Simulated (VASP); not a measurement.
Wanted: the native input for a VASP 6.6.1 run.

```
Task                   : single point
Functional             : PBE
Potentials or basis    : VASP PAW PBE potentials, release 64 (Sb)
Cutoff                 : 400 eV
k mesh                 : 6 × 6 × 1
Occupations            : gaussian, width 0.04 eV
Spin                   : no spin polarisation
Dipole correction      : yes
Further INCAR settings : ALGO = Normal; EDIFF = 1e-06; NBANDS = 24; NELMDL = -8
```

The structure of Sb lies in POSCAR:

```
Sb
1.0
    7.0850829663      0.0000000000      0.0000000000
   -3.5425414831      6.1358618367      0.0000000000
    0.0000000000      0.0000000000     21.2500000000
Sb
6
Direct
    0.6666670000      0.6666670000      0.5828761875
    0.3342269067      0.9980276528      0.5829444244
    1.0026702894      0.3346797104      0.5829256337
    0.3347797997      0.3322187511      0.6589696776
    0.9999067697      0.6662338237      0.6591165172
    0.6688684136      1.0009243327      0.6590140323
```

The input as run:

INCAR

```
SYSTEM = Sb
PREC = Accurate
ENCUT = 400
EDIFF = 1E-6
ISMEAR = 0
SIGMA = 0.04
LREAL = .False.
LASPH = .True.
NELM = 120
ALGO = Normal
ISIF = 2
LWAVE = .False.
LCHARG = .False.
LDIPOL = .True.
IDIPOL = 3
DIPOL = 0.5 0.5 0.621
GGA = PE
NBANDS = 24
GGA_COMPAT = .False.
NELMDL = -8
```

KPOINTS

```
Automatic mesh
0
Gamma
  6 6 1
  0 0 0
```

Potentials or basis: VASP PAW PBE potentials, release 64 (Sb).

Run with:

```console
$ cat potpaw_PBE.64/Sb/POTCAR > POTCAR
$ mpirun -np 1 vasp_std > vasp.out
```

It gave:

| Item | Value |
| --- | --- |
| Largest force | 0.352 eV/Å |
| Band gap on the k mesh | 1.31 eV |

Caveat: spin-orbit coupling is left out, which moves the levels of the heavy elements.

Run time: 14 min on 1 thread of Oxide Virtual Turin-like Processor (shared host), peak memory 0.69 GiB.
